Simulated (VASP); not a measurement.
A run of VASP 6.6.1 is set up as follows.

File POSCAR:

```
AgCl
1.0
    0.0000000000      2.7731725637      2.7731725637
    2.7731725637      0.0000000000      2.7731725637
    2.7731725637      2.7731725637      0.0000000000
Ag Cl
1 1
Direct
    0.0000000000      0.0000000000      0.0000000000
    0.5000000000      0.5000000000      0.5000000000
```

The input INCAR.step1:

```
  ALGO = Normal
  EDIFF = 1E-8
  ENCUT = 500
  GGA = PE
  ISMEAR = 0
  LASPH = T
  LCHARG = F
  LREAL = F
  LWAVE = T
  NELM = 100
  PREC = Accurate
  SIGMA = 0.01
```

INCAR.step2

```
  ALGO = Exact
  EDIFF = 1E-8
  ENCUT = 500
  GGA = PE
  ISMEAR = 0
  ISTART = 1
  LASPH = T
  LCHARG = F
  LOPTICS = T
  LREAL = F
  LWAVE = T
  NBANDS = 65
  NELM = 1
  PREC = Accurate
  SIGMA = 0.01
```

File INCAR.step3:

```
  ALGO = EVGW0
  EDIFF = 1E-8
  ENCUT = 500
  ENCUTGW = 150.0
  GGA = PE
  ISMEAR = 0
  ISTART = 1
  LASPH = T
  LCHARG = F
  LREAL = F
  LWAVE = F
  NBANDS = 65
  NBANDSGW = 17
  NELMGW = 1
  NOMEGA = 48
  PREC = Accurate
  PRECFOCK = Fast
  SIGMA = 0.01
```

Contents of KPOINTS:

```
k-points
0
Gamma
  6 6 6
```

Potentials or basis: VASP PAW PBE potentials, release 64 (Ag_GW, Cl_GW).

Launch:

```sh
$ cat potpaw_PBE.64/Ag_GW/POTCAR potpaw_PBE.64/Cl_GW/POTCAR > POTCAR
$ cp INCAR.step1 INCAR
$ mpirun -np 1 vasp_std > vasp.out
$ cp INCAR.step2 INCAR
$ mpirun -np 1 vasp_std > vasp.out
$ cp INCAR.step3 INCAR
$ mpirun -np 1 vasp_std > vasp.out
```

Q: Predict the quasiparticle gap.

A: 2.25 eV.

Q: Predict the least direct quasiparticle gap.

A: 4.31 eV.

Q: Predict the band gap of the starting levels on the mesh.

A: 0.91 eV.

Q: Predict the least direct gap of the starting levels on the mesh.

A: 3.23 eV.

Caveat: bands, screening cutoff and mesh are small and nothing is extrapolated, so the quasiparticle values aren't converged.

Timing: the VASP run behind this (2 atoms in its input) needed 19 min of wall time on one MPI rank of Intel Xeon 8259CL. The host was shared with other jobs.
